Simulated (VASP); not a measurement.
A run of VASP 6.6.1 is set up as follows.

File INCAR:

```
SYSTEM = Zn2Ga2O3
ALGO = Normal
EDIFF = 1E-6
ENCUT = 520
GGA = PE
ISIF = 2
ISMEAR = 0
LASPH = .TRUE.
LCHARG = .FALSE.
LREAL = .FALSE.
LWAVE = .FALSE.
NBANDS = 43
NELM = 80
PREC = Accurate
SIGMA = 0.2
```

The input KPOINTS:

```
k-points
0
G
  12 12 2
  0 0 0
```

POSCAR

```
Zn2Ga2O3
1.0
    3.0310482523      0.0000000000      0.0000000000
   -1.5155241262      2.6249647866      0.0000000000
    0.0000000000      0.0000000000     13.4177808226
Zn Ga O
2 2 3
Direct
    1.0000000000      1.0000000000      0.6445035525
    0.6666666667      0.3333333333      0.8121577376
    0.0000000000      1.0000000000      0.3168397560
    0.6666666667      0.3333333333      0.0871172406
    1.0000000000      0.0000000000      0.1798777899
    0.6666666667      0.3333333333      0.3687766901
    0.3333333333      0.6666666667      0.0257272333
```

Potentials or basis: VASP PAW PBE potentials, release 64 (Zn, Ga_d, O).

Run with:

```console
$ cat potpaw_PBE.64/Zn/POTCAR potpaw_PBE.64/Ga_d/POTCAR potpaw_PBE.64/O/POTCAR > POTCAR
$ mpirun -np 1 vasp_std > vasp.out
```

Task: Predict the pressure.

Result: 0.4 GPa.

Task: What does it give for the largest force?

Result: 0.066 eV/Å.

Task: Estimate the band gap on the k mesh.

Result: Zero (bands 34 and 35 overlap by 1.28 eV).

Stress tensor (GPa, compression positive):
```
0.59 0.00 0.00
0.00 0.59 0.00
0.00 0.00 0.09
```

Run time: the PBE single point behind this (7 atoms in its input) took 73 s on one MPI rank of Intel Xeon 6975P-C (Granite Rapids). The host was shared, so the time is rough.
